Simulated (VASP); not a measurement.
A run of VASP 6.6.1:

The input INCAR:

```
ALGO     = Normal         # electronic algorithm
EDIFF    = 1E-6           # SCF threshold, eV
ENCUT    = 520            # plane-wave cutoff, eV
GGA      = PE             # functional
ISIF     = 2              # what is computed and relaxed
ISMEAR   = 0              # smearing method
LASPH    = T              # aspherical terms in the spheres
LCHARG   = T              # write CHGCAR
LELF     = T              # ELF
LREAL    = Auto         
LVHAR    = T            
LWAVE    = F              # write WAVECAR
NBANDS   = 112            # bands
NELM     = 100            # most SCF steps
PREC     = Accurate       # precision mode
SIGMA    = 0.1            # smearing width, eV
```

The input KPOINTS:

```
Automatic mesh
0
Gamma
  4 4 4
  0.5 0.5 0.5
```

POSCAR

```
Zn16N
1.0
    3.9288069991      3.9288069991      3.9288069991
   -3.9288069991      3.9288069991     -3.9288069991
   -3.9288069991     -3.9288069991      3.9288069991
Zn N
16 1
Direct
    0.0164805754      0.0002106237      0.0173020716
    0.0000003818      0.7499608662      0.2499489031
    0.2499700291      0.7500317528     -0.0000379250
    0.0000622326      0.4999716200      0.5000786499
    0.2508402679      0.5006584697      0.2504092210
    0.4999538029      0.4999661476     -0.0000220169
    0.0160747270      0.2664699488      0.7506816957
    0.2500406613      0.2500283165      0.4999468033
    0.4998390098      0.2498193473      0.2499402491
    0.7498174384      0.2675907725      0.0180427545
    0.2486361637     -0.0001406279      0.7495601084
    0.4834085768      0.0002079512      0.4842497991
    0.7501011123     -0.0001711716      0.2515180818
    0.4829378232      0.7333296089      0.7506507702
    0.7498090389      0.7342875333      0.4847807491
    0.7500512244      0.5001326103      0.7496512302
    0.7493758285      0.0011577306     -0.2473627491
```

Potentials or basis: VASP PAW PBE potentials, release 64 (Zn, N).

Run with:

```bash
$ cat potpaw_PBE.64/Zn/POTCAR potpaw_PBE.64/N/POTCAR > POTCAR
$ mpirun -np 1 vasp_std > vasp.out
```

Hardware: 1 thread of AMD EPYC 9R45 96-Core Processor (Zen 5), with other jobs on the host.

Problem. How long does it take, and how much memory?

Solution. Wall time 28 min on 1 thread of AMD EPYC 9R45 96-Core Processor (Zen 5) (shared host), peak memory 0.71 GiB. Counts: scf iterations 20, k points 32.
